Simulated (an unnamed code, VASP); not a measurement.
**Ru in VASP and in the unnamed code**

The input INCAR:

```
SYSTEM = Ru
PREC = Accurate
ENCUT = 520
EDIFF = 1E-7
ISMEAR = -1
SIGMA = 0.1
LREAL = .FALSE.
LASPH = .TRUE.
NELM = 80
ALGO = Normal
ISIF = 2
LWAVE = .FALSE.
LCHARG = .FALSE.
GGA = B5
ALDAX = 1.0
AGGAX = 1.0
AGGAC = 1.0
ALDAC = 0.0
NBANDS = 36
```

Contents of KPOINTS:

```
Automatic mesh
0
G
  15 15 4
  0 0 0
```

The input POSCAR:

```
Ru
1.0
    2.8250714577      0.0000000000      0.0000000000
   -1.4125357289      2.4465836499      0.0000000000
    0.0000000000      0.0000000000      9.0590486723
Ru
4
Direct
    1.0000000000      1.0000000000      1.0000000000
    1.0000000000      1.0000000000      0.5000000000
    0.3333333333      0.6666666667      0.2500000000
    0.6666666667      0.3333333333      0.7500000000
```

Input for the unnamed code:

```yaml
crystal:
  lattice:
    - [2.8250714577, 0.0, 0.0]
    - [-1.4125357289, 2.4465836499, 0.0]
    - [0.0, 0.0, 9.0590486723]
  atoms:
    - { symbol: Ru, position: [1.0, 1.0, 1.0] }
    - { symbol: Ru, position: [1.0, 1.0, 0.5] }
    - { symbol: Ru, position: [0.3333333333, 0.6666666667, 0.25] }
    - { symbol: Ru, position: [0.6666666667, 0.3333333333, 0.75] }
hamiltonian:
  xc: blyp
  pseudopotentials:
    kind: paw
    paw:
      Ru: "pseudopotentials/Ru.paw"
basis:
  ecutwfc: 420
  fft_grid_basis: typed
kpoints:
  mp_grid: { grid: [15, 15, 4], shift: [0, 0, 0] }
magnetization:
  spin_polarized: false
scf:
  occupations: { method: fermi_dirac, width: 0.1 }
  lower_state_search: "off"
output:
  stress: true
```

Alike in both runs: task single point; functional BLYP; k mesh 15 × 15 × 4; occupations fermi-dirac, width 0.1 eV; no spin polarisation.

```csv
,VASP,unnamed code
version,VASP 6.6.1,unnamed code
potentials or method,"VASP PAW PBE potentials, release 64 (Ru_pv)","plane waves (420 eV) with PAW, scalar-relativistic"
plane-wave cutoff (eV),520,420
valence electrons in the cell,56,64
```

The unnamed code gave:

* pressure (GPa): -16.8

Q: Which values does VASP return?

A: Pressure (GPa): -16.4.

VASP's potentials were made for PBE, not for BLYP. VASP's potentials hold 56 valence electrons a cell and the unnamed code's 64, so a difference there can come from the potentials and not from the codes.
